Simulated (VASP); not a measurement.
Here is a VASP 6.6.1 calculation.

Contents of INCAR:

```
SYSTEM = Hf5Te
ALGO = Normal
EDIFF = 1E-6
ENCUT = 520
GGA = PE
ISIF = 2
ISMEAR = 0
LASPH = .TRUE.
LCHARG = .FALSE.
LREAL = .FALSE.
LWAVE = .FALSE.
NBANDS = 37
NELM = 100
PREC = Accurate
SIGMA = 0.1
```

The input KPOINTS:

```
k-points
0
G
  4 4 4
  0 0 0
```

File POSCAR:

```
Hf5Te
1.0
    5.1619117900      0.0000000000      0.0000000000
    0.0000000000      5.1619117900      0.0000000000
    0.0000000000      0.0000000000      6.1502678500
Hf Te
5 1
Direct
    0.7155023900      0.7155023900      0.5000000000
    0.2844976100      0.2844976100      0.5000000000
    0.2844976100      0.7155023900      0.5000000000
    0.7155023900      0.2844976100      0.5000000000
    0.5000000000      0.5000000000      0.0000000000
    0.0000000000      0.0000000000      0.0000000000
```

Potentials or basis: VASP PAW PBE potentials, release 64 (Hf_pv, Te).

Run with:

```bash
$ cat potpaw_PBE.64/Hf_pv/POTCAR potpaw_PBE.64/Te/POTCAR > POTCAR
$ mpirun -np 1 vasp_std > vasp.out
```

Problem. Estimate the largest force.

Solution. 9.364 eV/Å.

Problem. Estimate the band gap on the k mesh.

Solution. Zero (bands 28 and 29 overlap by 0.75 eV).

Forces in eV/Å, atoms in the order of the input:
```
Hf   6.621  6.621  0.000
Hf  -6.621 -6.621  0.000
Hf  -6.621  6.621  0.000
Hf   6.621 -6.621  0.000
Hf   0.000  0.000  0.000
Te   0.000  0.000  0.000
```

Caveat: spin-orbit coupling is left out, which moves the levels of the heavy elements; forces of over 1 eV/Å act on the atoms, so gaps and moduli don't describe the material at rest.

The PBE single point behind this (6 atoms in its input) took 94 s of wall time on one MPI rank of Intel Xeon Platinum 8259CL (Skylake/Cascade Lake). The host was shared, so the time is rough.
